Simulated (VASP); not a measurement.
# Ag (C2/c) in VASP: notebook

The runs below take Ag through single point, with PBE.

Everything below comes from runs of VASP 6.6.1. Logs are shortened: lines on timing, memory, paths and dates and some standing lists are left out, and cuts for length are marked.

## Step 1: The cell of the first run

It takes space group C2/c (No. 15, monoclinic). The conventional cell has a = 2.957 Å, b = 5.115 Å, c = 4.911 Å, α = 90.00°, β = 90.25°, γ = 90.00°. Within 3.9 Å of Ag (site symmetry 2) lie 12 Ag at 2.95 to 3.00 Å.

This isn't the form of Ag at room conditions, which is fcc.

## Step 2: Single point, PBE (18.57 Å³/atom)

File INCAR:

```
SYSTEM = Ag
PREC = Accurate
ENCUT = 500
EDIFF = 1E-6
ISMEAR = -1
SIGMA = 0.1
LREAL = .FALSE.
LASPH = .TRUE.
NELM = 120
ALGO = Normal
ISIF = 2
LWAVE = .FALSE.
LCHARG = .TRUE.
GGA = PE
LELF = .TRUE.
LVHAR = .TRUE.
NBANDS = 18
GGA_COMPAT = .FALSE.
```

File KPOINTS:

```
regular mesh
0
G
  16 16 8
  0 0 0
```

File POSCAR:

```
Ag
1.0
   -1.9853249005      1.6317042375      1.4570303414
    1.6317042375     -1.9853249005      1.4570303414
    3.7789905951      3.7789905951     -2.1046872333
Ag
2
Direct
    0.9581320990      0.0418679010      1.0000000000
    0.7918679010      0.2081320990      0.5000000000
```

Potentials or basis: VASP PAW PBE potentials, release 64 (Ag).

The run is started by

```sh
> cat potpaw_PBE.64/Ag/POTCAR > POTCAR
> mpirun -np 1 vasp_std > vasp.out
```

OUTCAR:

```text
SYSTEM = Ag
   PREC = Accurate
   ENCUT = 500
   EDIFF = 1E-6
   ISMEAR = -1
   LREAL = .FALSE.
   LASPH = .TRUE.
   NELM = 120
   ISIF = 2
   GGA = PE

 ion  position               nearest neighbor table
   1  0.958  0.042  0.000-   2 2.98   2 2.98   2 2.99   2 2.99   2 3.00   2 3.00
   2  0.792  0.208  0.500-   1 2.98   1 2.98   1 2.99   1 2.99   1 3.00   1 3.00

  Warning from LATTYP: Got some problem with cell dimensions!
  Tried to take original basis but could not verify dimensions!
  LATTYP: Found a base centered monoclinic cell.
 ALAT       =     2.9566610914
 B/A-ratio  =     1.7300771053
 C/A-ratio  =     1.6611151631
 COS(beta)  =    -0.0044073339

  Lattice vectors:

 A1 = (  -1.9853249005,   1.6317042375,   1.4570303414)
 A2 = (   1.6317042375,  -1.9853249005,   1.4570303414)
 A3 = (   3.4253699321,   3.4253699321,   0.8093734495)

Analysis of symmetry for initial positions (statically):
=====================================================================
 Subroutine PRICEL returns:
 Original cell was already a primitive cell.

 Routine SETGRP: Setting up the symmetry group for a
 base centered monoclinic supercell.

 Subroutine GETGRP returns: Found  4 space group operations
 (whereof  2 operations were pure point group operations)
 out of a pool of  4 trial point group operations.

The static configuration has the point symmetry C_2 .
 The point group associated with its full space group is C_2h.

Analysis of symmetry for dynamics (positions and initial velocities):
=====================================================================
 Subroutine PRICEL returns:
 Original cell was already a primitive cell.

 Routine SETGRP: Setting up the symmetry group for a
 base centered monoclinic supercell.

 Subroutine GETGRP returns: Found  4 space group operations
 (whereof  2 operations were pure point group operations)
 out of a pool of  4 trial point group operations.

The dynamic configuration has the point symmetry C_2 .
 The point group associated with its full space group is C_2h.

 Subroutine INISYM returns: Found  4 space group operations
 (whereof  2 operations are pure point group operations),
 and found     1 'primitive' translations

----------------------------------------------------------------------------------------

                                     Primitive cell

  volume of cell :      37.1395

  direct lattice vectors                    reciprocal lattice vectors
    -1.985324900  1.631704237  1.457030341    -0.035746773  0.240723214  0.368037602
     1.631704237 -1.985324900  1.457030341     0.240723214 -0.035746773  0.368037602
     3.778990595  3.778990595 -2.104687233     0.141900843  0.141900843  0.034439276

  length of vectors
     2.954134576  2.954134576  5.743800848     0.441222363  0.441222363  0.203611793

  position of ions in fractional coordinates (direct lattice)
     0.958132099  0.041867901  0.000000000
     0.791867901  0.208132099  0.500000000

  ion indices of the primitive-cell ions
   primitive index   ion index
                 1           1
                 2           2

----------------------------------------------------------------------------------------

 KPOINTS: regular mesh

Automatic generation of k-mesh.
 Grid dimensions read from file:
 generate k-points for:   16   16    8

 Generating k-lattice:

  Cartesian coordinates                     Fractional coordinates (reciprocal lattice)
    -0.002234173  0.015045201  0.023002350     0.062500000  0.000000000  0.000000000
     0.015045201 -0.002234173  0.023002350     0.000000000  0.062500000  0.000000000
     0.017737605  0.017737605  0.004304910     0.000000000  0.000000000  0.125000000

  Length of vectors
     0.027576398  0.027576398  0.025451474

  Shift w.r.t. Gamma in fractional coordinates (k-lattice)
     0.000000000  0.000000000  0.000000000

 Subroutine IBZKPT returns following result:
 ===========================================

 Found    554 irreducible k-points:

 Following reciprocal coordinates:
            Coordinates               Weight
  0.000000  0.000000  0.000000      1.000000
  0.062500  0.000000  0.000000      4.000000
  0.125000  0.000000  0.000000      4.000000
  0.187500  0.000000  0.000000      4.000000
  0.250000  0.000000  0.000000      4.000000
  0.312500  0.000000  0.000000      4.000000
[... 16 lines left out ...]
 -0.125000  0.062500  0.000000      4.000000
 -0.062500  0.062500  0.000000      2.000000
 [... further k-points ...]
   k-points           NKPTS =    554   k-points in BZ     NKDIM =    554   number of bands    NBANDS=     18
   number of dos      NEDOS =    301   number of ions     NIONS =      2
   total plane-waves  NPLWV =  24192
   dimension x,y,z NGX =    24 NGY =   24 NGZ =   42
   dimension x,y,z NGXF=    48 NGYF=   48 NGZF=   84
   ions per type =               2
   NGX,Y,Z   is equivalent  to a cutoff of  13.51, 13.51, 12.16 a.u.
   NGXF,Y,Z  is equivalent  to a cutoff of  27.01, 27.01, 24.31 a.u.
 SYSTEM =  Ag
   PREC   = accura    normal or accurate (medium, high low for compatibility)
   ISTART =      0    job   : 0-new  1-cont  2-samecut
   ICHARG =      2    charge: 1-file 2-atom 10-const
   ISPIN  =      1    spin polarized calculation?
   LNONCOLLINEAR =      F non collinear calculations
   LSORBIT =      F    spin-orbit coupling
   LASPH  =      T    aspherical Exc in radial PAW
   ENCUT  =  500.0 eV  36.75 Ry    6.06 a.u.   5.39  5.39 10.47*2*pi/ulx,y,z
   NELM   =    120;   NELMIN=  2; NELMDL= -5     # of ELM steps
   EDIFF  = 0.1E-05   stopping-criterion for ELM
   LREAL  =      F    real-space projection
   EDIFFG = 0.1E-04   stopping-criterion for IOM
   NSW    =      0    number of steps for IOM
   IBRION =     -1    ionic relax: 0-MD 1-quasi-New 2-CG
   NFREE  =      0    steps in history (QN), initial steepest desc. (CG)
   ISIF   =      2    stress and relaxation
   ISYM   =      2    0-nonsym 1-usesym 2-fastsym
   POTIM  = 0.5000    time-step for ionic-motion
   TEBEG  =    0.0;   TEEND  =   0.0 temperature during run
   PSTRESS=    0.0 pullay stress
   NELECT =      22.0000    total number of electrons
   NUPDOWN=      -1.0000    fix difference up-down
   EMIN   =  10.00;   EMAX   =-10.00  energy-range for DOS
   EFERMI =   0.00;   METHOD = LEGACY
   ISMEAR =    -1;   SIGMA  =   0.10  broadening in eV -4-tet -1-fermi 0-gaus
   EFERMI_NEDOS =   21; number of points for ismear=-14 and -15
   IALGO  =     38    algorithm
   IMIX   =      4    mixing-type and parameters
     AMIX     =   0.40;   BMIX     =  1.00
     AMIX_MAG =   1.60;   BMIX_MAG =  1.00
  volume/ion in A,a.u.               =      18.57       125.31
  Fermi-wavevector in a.u.,A,eV,Ry     =   1.374898  2.598181 25.719703  1.890345
  Thomas-Fermi vector in A             =   2.500283
   LORBIT       =      0    0 simple, 1 ext, 2 COOP (PROOUT), +10 PAW based schemes
   GGA     = PE    functional components
   LHFCALC =     F    Hartree Fock is set to
   AEXX    =    0.0000 exact exchange contribution
   IVDW    =     0    specifies the selected vdW correction
   LEPSILON=     F    determine dielectric tensor
   LRPA    =     F    only Hartree local field effects (RPA)
 non-spin polarized calculation
  energy-cutoff  :      500.00
  volume of cell :       37.14
 maximum number of plane-waves:       968
 NGX is ok and might be reduce to    24

 number of electron      22.0000001 magnetization

 Free energy of the ion-electron system (eV)
  ---------------------------------------------------
  ext. energy  EPLUGINS =         0.00000000
  ---------------------------------------------------
  free energy    TOTEN  =        -5.42134242 eV

  energy without entropy =       -5.40205083  energy(sigma->0) =       -5.41169663

 E-fermi :   7.2984     XC(G=0): -11.7060

 val. band max:        7.2969967120   @ k =   0.2500   0.0000   0.5000
 cond. band min:       7.2994734351   @ k =  -0.0625   0.0625   0.0000
 fundamental gap:      0.0024767231
 Fermi energy:         7.2983970983

 k-point     1 :       0.0000    0.0000    0.0000
  band No.  band energies     occupation
      1       0.1374      2.00000
      2       1.3927      2.00000
      3       2.7175      2.00000
      4       2.8551      2.00000
      5       2.8649      2.00000
      6       3.0463      2.00000
[... 10 lines left out ...]
     17      24.8413      0.00000
     18      24.8750      0.00000

 k-point     2 :       0.0625    0.0000    0.0000
  band No.  band energies     occupation
      1       0.2684      2.00000
      2       1.4574      2.00000
      3       2.6785      2.00000
      4       2.8807      2.00000
      5       2.9066      2.00000
      6       3.0208      2.00000
[... 10 lines left out ...]
     17      24.1973      0.00000
     18      25.2987      0.00000

 k-point     3 :       0.1250    0.0000    0.0000
  band No.  band energies     occupation
      1       0.6440      2.00000
      2       1.6343      2.00000
      3       2.6022      2.00000
      4       2.8735      2.00000
      5       2.9538      2.00000
      6       3.0202      2.00000
[... 10 lines left out ...]
     17      24.1438      0.00000
     18      24.7264      0.00000

 k-point     4 :       0.1875    0.0000    0.0000
  band No.  band energies     occupation
      1       1.1805      2.00000
      2       1.8483      2.00000
      3       2.5624      2.00000
      4       2.7518      2.00000
      5       2.8093      2.00000
      6       3.1259      2.00000
[... 375 lines left out ...]
      4       2.8512      2.00000
      5       2.9172      2.00000
      6       3.1033      2.00000
[... 10 lines left out ...]
     17      24.0452      0.00000
     18      24.7273      0.00000

 k-point    23 :      -0.1250    0.0625    0.0000
  band No.  band energies     occupation
      1       0.4689      2.00000
      2       1.5678      2.00000
      3       2.6198      2.00000
      4       2.9312      2.00000
      5       2.9820      2.00000
      6       3.0034      2.00000
[... 10 lines left out ...]
     17      24.5204      0.00000
     18      25.2731      0.00000

 k-point    24 :      -0.0625    0.0625    0.0000
  band No.  band energies     occupation
      1       0.2406      2.00000
      2       1.4521      2.00000
      3       2.6835      2.00000
      4       2.8964      2.00000
      5       2.9066      2.00000
      6       3.0329      2.00000
[... 10 lines left out ...]
     17      24.2922      0.00000
     18      25.3900      0.00000

 [... further k-points ...]
[... 5 lines left out ...]
  --------------------------------------------------------------------------------------
  -------------------------------------------------------------------------------------
  Total       -0.7355508     -0.7355508     -0.6420394     -0.1016835     -0.0115965     -0.0115965
  in kB      -31.7312828    -31.7312828    -27.6972502     -4.3865739     -0.5002672     -0.5002666
  external PRESSURE =     -30.3866053 kB  Pullay stress =       0.0000000 kB

 VOLUME and BASIS-vectors are now :
 -----------------------------------------------------------------------------
  energy-cutoff  :      500.00
  volume of cell :       37.14
      direct lattice vectors                 reciprocal lattice vectors
    -1.985324900  1.631704237  1.457030341    -0.035746773  0.240723214  0.368037602
     1.631704237 -1.985324900  1.457030341     0.240723214 -0.035746773  0.368037602
     3.778990595  3.778990595 -2.104687233     0.141900843  0.141900843  0.034439276

 POSITION                                       TOTAL-FORCE (eV/Angst)
 -----------------------------------------------------------------------------------
     -1.83389      1.48027      1.45703        -0.002245      0.002245      0.000000
      0.65699      2.76838      0.40469         0.002245     -0.002245     -0.000000
 -----------------------------------------------------------------------------------
    total drift:                               -0.000000     -0.000000      0.000000

  FREE ENERGIE OF THE ION-ELECTRON SYSTEM (eV)
  ---------------------------------------------------
  free  energy   TOTEN  =        -5.4213424190 eV

  energy  without entropy=       -5.4020508348  energy(sigma->0) =       -5.41169663
```

Wall time 3.5 min (1 thread of Oxide Virtual Turin-like, shared host); peak memory 0.36 GiB.

Results:

| Property | Result |
| --- | --- |
| Free energy | -5.4213 eV |
| Pressure | -3.0 GPa |
| Largest force | 0.003 eV/Å |
| Band gap on the k mesh | zero (bands 11 and 12 overlap by 6.80 eV) |

Forces on the atoms (eV/Å):
```
Ag  -0.002  0.002  0.000
Ag   0.002 -0.002  0.000
```

Caveat: the cell stands under tension.

(Part 1 of 2 ends here.)

The gap in the log of VASP goes by the Fermi energy; the results here count the filled bands.